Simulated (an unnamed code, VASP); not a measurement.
CdS in VASP and in the unnamed code

```
Cd S
1.0
     4.23257    0.00000    0.00000
    -2.11629    3.66551    0.00000
     0.00000    0.00000    5.76522
Cd S
1 1
Direct
  0.00000 0.00000 0.44269
  0.66667 0.33333 0.43431
```

Alike in both runs: task single point; functional r2SCAN; k mesh 6 × 6 × 4; no spin polarisation.

```csv
,VASP,unnamed code
version,VASP 6.6.1,unnamed code
potentials or method,"VASP PAW PBE potentials, release 64 (Cd_sv_GW, S), cutoff 700 eV","plane waves, PAW"
occupations,"gaussian, width 0.01 eV",fixed
valence electrons in the cell,26,26
```

The unnamed code gave:

* pressure (GPa): -0.3
* traceless stress, the component that is largest in VASP (GPa): 0.18

Q: What did VASP give for the same quantities?

A: Pressure (GPa): -0.3; traceless stress, the component that is largest in VASP (GPa): 0.22.

VASP's potentials were made for PBE, not for r2SCAN.
